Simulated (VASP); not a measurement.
BeZn14O16 (a cell with a defect), 31 atoms in the cell. The cell holds a defect, 31 atoms: a = 6.560 Å, b = 6.560 Å, c = 10.588 Å, α = 90.00°, β = 90.00°, γ = 120.00°. 

```yaml
Program: VASP 6.6.1
Task: single point
Functional: PBE
Potentials_or_basis: VASP PAW PBE potentials, release 64 (Be, Zn, O)
Cutoff: 520 eV
k_mesh: 1 × 1 × 1
Occupations: fermi-dirac, width 0.01 eV
Spin: no spin polarisation
Dipole_correction: no
Charge: -2
Further_INCAR_settings: LREAL = Auto; ALGO = Normal; EDIFF = 1e-06; NBANDS = 154; NELECT = 268.0
```

Potentials or basis: VASP PAW PBE potentials, release 64 (Be, Zn, O).

Run with:

```bash
$ cat potpaw_PBE.64/Be/POTCAR potpaw_PBE.64/Zn/POTCAR potpaw_PBE.64/O/POTCAR > POTCAR
$ mpirun -np 1 vasp_gam > vasp.out
```

Hardware: 1 thread of AMD EPYC 7R43 64-Core Processor (Zen 3), with other jobs on the host.

Task: How long does it take, and how much memory?

Result: Run time: 2.1 min on 1 thread of AMD EPYC 7R43 64-Core Processor (Zen 3), on a shared host, peak memory 0.4 GiB. Counts: scf iterations 19, k points 1.
